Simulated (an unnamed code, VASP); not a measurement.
SrHgN: VASP beside the unnamed code

```
Sr Hg N
1.0
     5.06056    0.00000    0.00000
     0.00000    5.06056    0.00000
     0.00000    0.00000    4.50881
Sr Hg N
1 1 1
Cartesian
  2.5303 2.5303 0.0000
  0.0000 0.0000 0.0000
  2.5303 2.5303 2.2544
```

Change from the starting cell: species swapped into the TbCoC type (Pmmm, No. 47).

Alike in both runs: task relaxation of cell and atoms; functional PBE; k mesh 10 × 10 × 10; occupations gaussian, width 0.1 eV; no spin polarisation.

|  | VASP | unnamed code |
| --- | --- | --- |
| version | VASP 6.6.1 | unnamed code |
| potentials or method | VASP PAW PBE potentials, release 64 (Sr_sv, Hg, N) | scalar-relativistic, plane waves, PAW |
| plane-wave cutoff (eV) | 600 | 420 |
| valence electrons in the cell | 27 | 35 |

|  | VASP | unnamed code | unnamed code less VASP |
| --- | --- | --- | --- |
| gap on the k mesh at the Fermi level, each at its own relaxed structure (eV) | none | none | - |
| relaxed volume (Å³/atom) | 39.62 | 39.66 | +0.034 |
| relaxed length of the cell vector where the two differ most in proportion (Å) | 4.321 | 4.294 | -0.0270 |

A gap of «none» marks a metal or a gap that the smearing closes. VASP's potentials hold 27 valence electrons a cell and the unnamed code's 35, so a difference there can come from the potentials and not from the codes.

Neither program's run includes spin-orbit coupling.

Run times:

|  | VASP | unnamed code |
| --- | --- | --- |
| wall time | not given | 166 s |
| run on | 1 core | 1 thread |
| processor | virtual AMD Turin | Arm Neoverse V2 |
| launch command | `mpirun -np 1 vasp_std > vasp.out` | `dft run input.yaml --threads 1 --pin off --max-ram 2560MiB --backend cpu --events-out ev --progress --plain --runs-dir out` |

Each time is that of a single run on a shared host, so it is rough. The unnamed code's time covers its whole relaxation, of 10 steps. The unnamed code was a development build.
